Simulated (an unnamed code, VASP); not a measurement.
One calculation of SiO2, two programs

File INCAR:

```
SYSTEM = SiO2
ALGO = Normal
EDIFF = 1E-6
ENCUT = 520
GGA = CA
ISIF = 2
ISMEAR = 0
LASPH = .True.
LCHARG = .False.
LREAL = .False.
LWAVE = .False.
NBANDS = 25
NELM = 80
PREC = Accurate
SIGMA = 0.05
```

The input KPOINTS:

```
k-points
0
Gamma
  6 6 10
  0 0 0
```

File POSCAR:

```
SiO2
1.0
    4.1671683621      0.0000000000      0.0000000000
    0.0000000000      4.1671683621      0.0000000000
    0.0000000000      0.0000000000      2.3073611221
Si O
2 4
Direct
    0.5000000000      0.5000000000      0.5000000000
    0.0000000000      0.0000000000      0.0000000000
    0.6944252994      0.6944252994      0.0000000000
    0.1944252994      0.8055747006      0.5000000000
    0.3055747006      0.3055747006      0.0000000000
    0.8055747006      0.1944252994      0.5000000000
```

Input for the unnamed code:

```yaml
crystal:
  lattice:
    - [4.1671683621, 0.0, 0.0]
    - [0.0, 4.1671683621, 0.0]
    - [0.0, 0.0, 2.3073611221]
  atoms:
    - { symbol: Si, position: [0.5, 0.5, 0.5] }
    - { symbol: Si, position: [0.0, 0.0, 0.0] }
    - { symbol: O, position: [0.6944252994, 0.6944252994, 0.0] }
    - { symbol: O, position: [0.1944252994, 0.8055747006, 0.5] }
    - { symbol: O, position: [0.3055747006, 0.3055747006, 0.0] }
    - { symbol: O, position: [0.8055747006, 0.1944252994, 0.5] }
basis:
  ecutwfc: 520.0
kpoints:
  mp_grid: { grid: [6, 6, 10] }
hamiltonian:
  xc: lda
  pseudopotentials: { kind: paw, paw: { folder: soft_1 } }
scf:
  occupations: { method: gaussian, width: 0.05 }
output:
  forces: true
  stress: true
  eigenvalues: true
  write_density: true
  write_potential: true
  elf: true
  volumetric_format: npy
```

Alike in both runs: task single point; functional LDA; k mesh 6 × 6 × 10; occupations gaussian, width 0.05 eV; no spin polarisation.

|  | VASP | unnamed code |
| --- | --- | --- |
| version | VASP 6.6.1 | unnamed code |
| potentials or method | VASP PAW LDA potentials, release 64 (Si, O), cutoff 520 eV | scalar-relativistic, plane waves, PAW |
| valence electrons in the cell | 32 | 32 |

|  | VASP | unnamed code | unnamed code less VASP |
| --- | --- | --- | --- |
| gap on the k mesh at the Fermi level (eV) | 8.21 | 8.24 | +0.027 |
| least direct gap on the mesh (eV) | 8.21 | 8.24 | +0.027 |
| rms of the force components (eV/Å) | 0.543 | 0.484 | -0.0589 |

LDA's correlation is that of Perdew and Zunger in VASP and of Perdew and Wang (1992) in the unnamed code. Atom by atom the forces differ by 0.059 eV/Å (rms over components).

Run times:

|  | unnamed code | VASP |
| --- | --- | --- |
| wall time | 6 s | not given |
| run on | 2 threads | 1 core |
| processor | Arm Neoverse N1 | Intel Xeon Platinum 8375C (Ice Lake) |
| launch command | `dft run input.yaml --threads 2 --pin off --max-ram 4096MiB --backend cpu --events-out ev --progress --plain --runs-dir out` | `mpirun -np 1 vasp_std > vasp.out` |

Each run was timed once on a shared host, so it is rough. A time includes anything else that the run computed. The unnamed code was a development build. These times show the scale of the cost.
